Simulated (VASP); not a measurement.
Write the native input for VASP 6.6.1 that does the following.

```
Task                               : single point
Functional                         : HSE06
Potentials or basis                : VASP PAW PBE potentials, release 64 (Mn_pv, Ir, N)
Cutoff                             : 520 eV
k mesh                             : 3 × 3 × 3
Occupations                        : fermi-dirac, width 0.1137 eV
Spin                               : collinear spin, ferrimagnetic start
Starting moments                   : [4.13, 3.3, -3.39, 0.0, 0.0] μB
Dipole correction                  : no
Grid for exact exchange (PRECFOCK) : Fast
Further INCAR settings             : ALGO = Normal; EDIFF = 1e-06; NBANDS = 38
Screening parameter                : 0.2079 1/Å
```

The system is Mn3IrN (a cell with a defect).

```xyz
5
Lattice="3.9929 -0.0320 -0.0075 -0.0320 3.9383 -0.0299 -0.0075 -0.0299 3.9714" Properties=species:S:1:pos:R:3 pbc="T T T"
Mn    3.9217    3.8448    3.8150
Mn    3.9437    1.8977    1.9177
Mn    2.0658    3.8933    1.9530
Ir    1.8741    1.8630    3.8647
N     1.9845    1.9783    2.0225
```

The input as run:

POSCAR

```
Mn3IrN
1.0
    3.9929430000     -0.0319780000     -0.0075400000
   -0.0319780000      3.9383000000     -0.0299410000
   -0.0075400000     -0.0299410000      3.9713680000
Mn Ir N
3 1 1
Direct
    0.9919240000      0.9916990000      0.9699820000
    0.9925390000      0.4936410000      0.4885000000
    0.5262980000      0.9966570000      0.5002890000
    0.4750870000      0.4843350000      0.9776940000
    0.5020720000      0.5103150000      0.5140760000
```

INCAR.step1

```
ALGO = Normal ; EDIFF = 1E-5
ENCUT = 520 ; GGA = PE
ISIF = 2 ; ISMEAR = -1
ISPIN = 2 ; LASPH = True
LCHARG = False ; LMAXMIX = 4
LORBIT = 11 ; LREAL = False
LWAVE = True ; MAGMOM = 4.13 3.3 -3.39 0 0
NBANDS = 38 ; NELM = 150
PREC = Accurate ; SIGMA = 0.1137
```

INCAR.step2

```
ALGO = Normal ; EDIFF = 1E-6
ENCUT = 520 ; GGA = PE
HFSCREEN = 0.2079 ; ISIF = 2
ISMEAR = -1 ; ISPIN = 2
ISTART = 1 ; LASPH = True
LCHARG = False ; LHFCALC = True
LMAXMIX = 4 ; LORBIT = 11
LREAL = False ; LWAVE = False
MAGMOM = 4.13 3.3 -3.39 0 0 ; NBANDS = 38
NELM = 150 ; PREC = Accurate
PRECFOCK = Fast ; SIGMA = 0.1137
```

KPOINTS

```
k-points
0
Gamma
  3 3 3
```

Potentials or basis: VASP PAW PBE potentials, release 64 (Mn_pv, Ir, N).

The run is started by

```console
$ cat potpaw_PBE.64/Mn_pv/POTCAR potpaw_PBE.64/Ir/POTCAR potpaw_PBE.64/N/POTCAR > POTCAR
$ cp INCAR.step1 INCAR
$ mpirun -np 1 vasp_std > vasp.out
$ cp INCAR.step2 INCAR
$ mpirun -np 1 vasp_std > vasp.out
```

It gave:

The pressure is 15.8 GPa, the largest force is 4.637 eV/Å and the net moment is 3.85 μB per cell. The site moments are Mn +4.17, +3.72, -3.93; Ir -0.19; N +0.02 μB and the valence electrons inside the program's atomic spheres are Mn 11.47, 11.67, 11.66; Ir 8.69; N 3.82.

Caveat: the k points lie up to 0.53 Å⁻¹ apart; the PAW data sets were made with another functional, which shifts forces and pressure a little.

Wall time 32 min on 1 thread of Intel(R) Xeon(R) Platinum 8488C (Sapphire Rapids), on a shared host, peak memory 0.35 GiB.
